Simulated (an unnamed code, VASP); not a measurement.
Two plane-wave programs on CuO

The input INCAR:

```
SYSTEM = CuO
PREC = Accurate ; ENCUT = 820
EDIFF = 1E-6 ; ISMEAR = 0
SIGMA = 0.02 ; LREAL = .False.
LASPH = .True. ; NELM = 200
ALGO = Normal ; ISIF = 2
LWAVE = .False. ; LCHARG = .False.
ISPIN = 2 ; MAGMOM = 1 1 0 0
LORBIT = 11 ; LMAXMIX = 4
LDAU = .True. ; LDAUTYPE = 2
LDAUL = 2 -1 ; LDAUU = 4 0
LDAUJ = 0 0 ; LDAUPRINT = 1
GGA = PE ; NBANDS = 37
GGA_COMPAT = .False.
```

File KPOINTS:

```
regular mesh
0
Gamma
  8 8 4
  0 0 0
```

POSCAR

```
CuO
1.0
    2.3416500000     -1.7104000000      0.0000000000
    2.3416500000      1.7104000000      0.0000000000
   -0.8525100000      0.0000000000      5.0580600000
Cu O
2 2
Direct
    0.0000000000      0.5000000000      0.0000000000
    0.5000000000      0.0000000000      0.5000000000
    0.5821000000      0.4179000000      0.2500000000
    0.4179000000      0.5821000000      0.7500000000
```

Input for the unnamed code:

```yaml
crystal:
  lattice:
    - [2.34165, -1.7104, 0.0]
    - [2.34165, 1.7104, 0.0]
    - [-0.85251, 0.0, 5.05806]
  atoms:
    - { symbol: Cu, position: [0.0, 0.5, 0.0], spin: 1.0 }
    - { symbol: Cu, position: [0.5, 0.0, 0.5], spin: 1.0 }
    - { symbol: O, position: [0.5821, 0.4179, 0.25] }
    - { symbol: O, position: [0.4179, 0.5821, 0.75] }
magnetization:
  spin_polarized: true
hamiltonian:
  xc: pbe
  pseudopotentials: { kind: paw }
  hubbard: { sites: [{ species: Cu, l: d, u_eff: 4.0 }] }
basis:
  ecutwfc: 420
kpoints:
  mp_grid: { grid: [8, 8, 4] }
scf:
  occupations: { method: gaussian, width: 0.02 }
  lower_state_search: "off"
output:
  forces: true
  stress: true
  write_density: true
  write_potential: true
  elf: true
  volumetric_format: npy
```

Alike in both runs: task single point; functional PBE; k mesh 8 × 8 × 4; occupations gaussian, width 0.02 eV; collinear spin; Hubbard terms Cu d U = 4.0 eV.

```csv
,VASP,unnamed code
version,VASP 6.6.1,unnamed code
potentials or method,"VASP PAW PBE potentials, release 64 (Cu_sv_GW, O)","PAW, plane waves, scalar-relativistic"
plane-wave cutoff (eV),820,420
valence electrons in the cell,50,50
```

|  | VASP | unnamed code | unnamed code less VASP |
| --- | --- | --- | --- |
| pressure (GPa) | 6.0 | 8.5 | +2.46 |
| traceless stress, the component that is largest in VASP (GPa) | -0.70 | -0.77 | -0.067 |
| rms of the force components (eV/Å) | 0.011 | 0.030 | +0.0192 |
| net moment per atom (μB) | 0.50 | 0.48 | -0.021 |
| size of the moment on the site where the two differ most (μB) | 0.70 | 0.61 | -0.091 |

Site moments also hang on the region over which each program counts them. The programs project onto different local orbitals, so the same U acts differently, and such runs can settle in different states. Atom by atom the forces differ by 0.019 eV/Å (rms over components). The unnamed code's warnings: filled band counts differ across k points.

Run times:

- unnamed code: 18 s of wall time on 2 threads of an Arm Neoverse V2, started by `dft run input.yaml --threads 2 --pin off --max-ram 5120MiB --backend cpu --events-out ev --progress --plain --runs-dir out`.

Each time is that of a single run on a host shared with other jobs, which can slow it. A time includes anything else that the run computed. The unnamed code was a development build. These times show the scale of the cost.
